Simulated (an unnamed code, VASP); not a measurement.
# Si2Se in VASP and in the unnamed code

```
Si Se
1.0
     3.49428   -1.85343    0.00000
     3.49428    1.85343    0.00000
    -2.51468    0.00000    9.58995
Si Se
4 2
Direct
  0.32468 0.32468 0.44384
  0.32181 0.32181 0.96041
  0.67532 0.67532 0.55616
  0.67819 0.67819 0.03959
  0.87064 0.87064 0.27399
  0.12936 0.12936 0.72601
```

Change from the starting cell: the structure that the rattled cell fell into.

Alike in both runs: task relaxation of cell and atoms; functional PBE; k mesh 12 × 12 × 4; occupations gaussian, width 0.1 eV; no spin polarisation.

|  | VASP | unnamed code |
| --- | --- | --- |
| version | VASP 6.6.1 | unnamed code |
| potentials or method | VASP PAW PBE potentials, release 64 (Si, Se), cutoff 500 eV | scalar-relativistic, plane waves, PAW |
| valence electrons in the cell | 28 | 48 |

```csv
,VASP,unnamed code,unnamed code less VASP
"gap on the k mesh at the Fermi level, each at its own relaxed structure (eV)",none,none,-
relaxed volume (Å³/atom),20.74,20.73,-0.011
relaxed length of the cell vector where the two differ most in proportion (Å),9.910,9.906,-0.0040
```

A gap of «none» marks a metal or a gap that the smearing closes. VASP's potentials hold 28 valence electrons a cell and the unnamed code's 48, so a difference there can come from the potentials and not from the codes.

Run times:

- unnamed code: 82 s of wall time on 1 thread of an Intel Xeon 6975P-C (Granite Rapids), started by `dft run input.yaml --threads 1 --pin off --max-ram 2560MiB --backend cpu --events-out ev --progress --plain --runs-dir out`.

Each run was timed once on a shared host, so it is rough. The unnamed code's time covers its whole relaxation, of 5 steps. The unnamed code was a development build. These times show the scale of the cost.
